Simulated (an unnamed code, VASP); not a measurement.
# One calculation of PbSO, two programs

File POSCAR:

```
PbSO
1.0
    3.6008601086      0.0000000000      0.0000000000
   -1.8004300543      3.1184363295      0.0000000000
    0.0000000000      0.0000000000     29.3658943288
Pb O S
1 1 1
Direct
    0.0000000000      0.0000000000      0.3136998290
    0.3333333333      0.6666666667      0.3459465917
    0.6666666667      0.3333333333      0.2597875219
```

File INCAR.step1:

```
SYSTEM = PbSO
PREC = Accurate ; ENCUT = 520
EDIFF = 1E-5 ; ISMEAR = 0
SIGMA = 0.01 ; LREAL = .False.
LASPH = .True. ; NELM = 100
ALGO = Normal ; ISIF = 2
LWAVE = .True. ; LCHARG = .False.
LDIPOL = .True. ; IDIPOL = 3
DIPOL = 0.5 0.5 0.306 ; GGA = PE
NBANDS = 20
```

File INCAR.step2:

```
SYSTEM = PbSO
PREC = Accurate ; ENCUT = 520
EDIFF = 1E-6 ; ISMEAR = 0
SIGMA = 0.01 ; LREAL = .False.
LASPH = .True. ; NELM = 100
ALGO = Normal ; ISIF = 2
LWAVE = .False. ; LCHARG = .False.
LDIPOL = .True. ; IDIPOL = 3
DIPOL = 0.5 0.5 0.306 ; GGA = PE
LHFCALC = .True. ; HFSCREEN = 0.2079
PRECFOCK = Normal ; ISTART = 1
NBANDS = 20
```

Contents of KPOINTS:

```
regular mesh
0
Gamma
  6 6 1
  0 0 0
```

Input for the unnamed code:

```yaml
crystal:
  lattice:
    - [3.6008601086, 0.0, 0.0]
    - [-1.8004300543, 3.1184363295, 0.0]
    - [0.0, 0.0, 29.3658943288]
  atoms:
    - { symbol: Pb, position: [0.0, 0.0, 0.313699829] }
    - { symbol: O, position: [0.3333333333, 0.6666666667, 0.3459465917] }
    - { symbol: S, position: [0.6666666667, 0.3333333333, 0.2597875219] }
  periodic: [true, true, false]
kpoints:
  mp_grid: { grid: [6, 6, 1] }
  band_path:
    path: [[0.0, 0.0, 0.0], [0.5, 0.0, 0.0], [0.3333333333, 0.3333333333, 0.0]]
    npoints: 1
hamiltonian:
  xc: hse06
scf:
  occupations: { method: fixed }
  n_extra_bands: 4
output:
  forces: true
  stress: true
  eigenvalues: true
```

Alike in both runs: task single point; functional HSE06; k mesh 6 × 6 × 1; no spin polarisation.

|  | VASP | unnamed code |
| --- | --- | --- |
| version | VASP 6.6.1 | unnamed code |
| potentials or method | VASP PAW PBE potentials, release 64 (Pb_d, O, S) | plane waves, PAW |
| plane-wave cutoff (eV) | 520 | 420 |
| occupations | gaussian, width 0.01 eV | fixed |
| valence electrons in the cell | 26 | 26 |

|  | VASP | unnamed code | unnamed code less VASP |
| --- | --- | --- | --- |
| gap on the k mesh at the Fermi level (eV) | 0.91 | 0.92 | +0.012 |
| rms of the force components (eV/Å) | 0.136 | 0.134 | -0.0024 |

Atom by atom the forces differ by 0.021 eV/Å (rms over components). The unnamed code's warnings: stress exchange threshold loose, stress scf threshold loose.

Neither program's run includes spin-orbit coupling.

Time and hardware:

|  | unnamed code | VASP |
| --- | --- | --- |
| wall time | 112 s | not given |
| run on | 4 threads | 1 core |
| processor | Arm Neoverse V2 | AMD EPYC 7R13 (Zen 3) |
| launch command | `dft run input.yaml --threads 4 --pin off --max-ram 5529MiB --backend cpu --events-out ev --progress --plain --runs-dir out` | `mpirun -np 1 vasp_std > vasp.out` |

Each time is that of a single run on a shared host, so it is rough. A time includes anything else that the run computed. The unnamed code was a development build. These times show the scale of the cost.
